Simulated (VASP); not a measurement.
## SnO2: single point with PBE

Crystal: SnO2.

```
Sn O
1.0
     4.82779    0.00000    0.00000
     0.00000    4.82781    0.00000
     0.00000    0.00000    3.23790
Sn O
2 4
Direct
  0.49409 0.49238 0.50000
  0.00592 0.99237 0.00000
  0.25834 0.35954 0.00000
  0.80556 0.19704 0.50000
  0.24163 0.85951 0.50000
  0.69441 0.69707 0.00000
```

This cell differs from its parent crystal: atoms displaced along several vibrational modes.

| Quantity | Value |
| --- | --- |
| Program | VASP 6.6.1 |
| Task | single point |
| Functional | PBE |
| Potentials or basis | VASP PAW PBE potentials, release 64 (Sn_d, O) |
| Cutoff | 520 eV |
| k mesh | 6 × 6 × 8 |
| Occupations | gaussian, width 0.05 eV |
| Spin | no spin polarisation |
| Dipole correction | no |
| Further INCAR settings | ALGO = Normal; EDIFF = 1e-06; NBANDS = 35 |

| Property | Result |
| --- | --- |
| Pressure | -1.2 GPa |
| Largest force | 0.780 eV/Å |
| Band gap on the k mesh | 0.86 eV |

Forces in eV/Å, atoms in the order of the input:
```
Sn   0.301  0.718  0.000
Sn  -0.303  0.719  0.000
O    0.439 -0.402  0.000
O   -0.153 -0.317  0.000
O   -0.438 -0.401  0.000
O    0.153 -0.317  0.000
```

Stress tensor (GPa, compression positive):
```
-1.58  0.00  0.00
 0.00 -1.57  0.00
 0.00  0.00 -0.38
```

Levels at points of the mesh, in eV from the valence-band top:
| k point | band 23 | band 24 | band 25 | band 26 | band 27 | band 28 | band 29 | band 30 |
| --- | --- | --- | --- | --- | --- | --- | --- | --- |
| (0.00, 0.00, 0.00) | -1.02 | -0.59 | -0.53 | 0.00 | 0.86 | 5.20 | 6.19 | 6.72 |
| (0.50, 0.00, 0.00) | -1.19 | -0.86 | -0.35 | -0.33 | 3.62 | 3.85 | 6.43 | 6.62 |
| (0.00, 0.50, 0.00) | -0.99 | -0.99 | -0.48 | -0.48 | 3.97 | 3.97 | 7.28 | 7.28 |
| (0.50, 0.50, 0.00) | -1.15 | -1.15 | -0.65 | -0.65 | 4.23 | 4.23 | 7.16 | 7.16 |
| (0.00, 0.00, 0.50) | -1.41 | -1.41 | -0.92 | -0.92 | 5.41 | 5.41 | 8.93 | 8.94 |
| (0.50, 0.00, 0.50) | -0.82 | -0.82 | -0.59 | -0.59 | 5.63 | 5.63 | 7.72 | 7.72 |
| (0.00, 0.50, 0.50) | -1.04 | -1.04 | -0.48 | -0.48 | 5.53 | 5.53 | 7.52 | 7.52 |
| (0.50, 0.50, 0.50) | -0.86 | -0.86 | -0.49 | -0.49 | 4.34 | 4.34 | 8.43 | 8.43 |

Run time: 2.2 min on 1 thread of Intel(R) Xeon(R) Platinum 8124M CPU @ 3.00GHz (Skylake/Cascade Lake) (shared host), peak memory 0.32 GiB.

Caveat: the cell differs from its parent crystal (atoms displaced along several vibrational modes); spin-orbit coupling is left out, which moves the levels of the heavy elements.
